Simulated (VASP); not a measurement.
Here is a VASP 6.6.1 calculation.

The input INCAR:

```
ALGO     = Normal         # electronic algorithm
EDIFF    = 1E-6           # SCF threshold, eV
ENCUT    = 400            # plane-wave cutoff, eV
GGA      = CA             # functional
GGA_COMPAT= False        
ISIF     = 2              # what is computed and relaxed
ISMEAR   = -1             # smearing method
LASPH    = True           # aspherical terms in the spheres
LCHARG   = False          # write CHGCAR
LREAL    = False          # projectors in reciprocal space
LWAVE    = False          # write WAVECAR
NBANDS   = 36             # bands
NELM     = 120            # most SCF steps
NELMDL   = -8           
PREC     = Accurate       # precision mode
SIGMA    = 0.05           # smearing width, eV
```

Contents of KPOINTS:

```
k-points
0
Gamma
  3 3 1
```

File POSCAR:

```
Al12Ga
1.0
    5.7275650000      0.0000000000      0.0000000000
    2.8637820000      4.9602170000      0.0000000000
    0.0000000000      0.0000000000     17.6765370000
Al Ga
12 1
Direct
    0.1666684945      0.1666660955      0.0565721668
    0.6666715499      0.1666660955      0.0565721668
    0.1666709227      0.6666643818      0.0565721668
    0.6666739781      0.6666643818      0.0565721668
   -0.1116450593      0.4741123221      0.1912365527
    0.3864609671      0.4632055412      0.1949872874
   -0.1084078686      0.9775580383      0.1966278802
    0.3850662542      0.9370154572      0.1738349542
    0.0508202629      0.1763834123      0.3271172402
    0.6294404680      0.1199947502      0.3264553459
    0.1162170189      0.6508384613      0.3420636067
    0.5445967235      0.7091625225      0.3071642370
    0.3671367818      0.8788728396      0.4461733653
```

Potentials or basis: VASP PAW LDA potentials, release 64 (Al, Ga_d).

The run is started by

```console
$ cat potpaw_LDA.64/Al/POTCAR potpaw_LDA.64/Ga_d/POTCAR > POTCAR
$ mpirun -np 1 vasp_std > vasp.out
```

Predict the largest force.

1.127 eV/Å.

What does it give for the band gap on the k mesh?

Zero (an odd number of electrons rules out a gap without spin polarisation).

Forces on the atoms (eV/Å):
```
Al  -0.179  0.456 -0.766
Al  -0.184  0.044  0.129
Al   0.081  0.152  0.176
Al  -0.017 -0.016 -0.479
Al   0.337 -0.284  0.077
Al  -0.152 -0.284  0.216
Al   0.023 -0.393  0.070
Al   0.445  0.302  0.990
Al   0.316  0.446 -0.239
Al  -0.635  0.618  0.355
Al  -0.262 -0.257 -0.453
Al   0.183 -0.898  0.441
Ga   0.045  0.114 -0.519
```

Caveat: the k points lie up to 0.42 Å⁻¹ apart, too coarse for converged energies and pressures of a metal; the atoms stand as in a frame of molecular dynamics; there is no dipole correction, which matters where the two faces differ.

Time and hardware: the LDA single point behind this (13 atoms in its input) took 3.6 min of wall time on one MPI rank of Intel Xeon (Emerald Rapids). The host was shared with other jobs, which can slow a run.
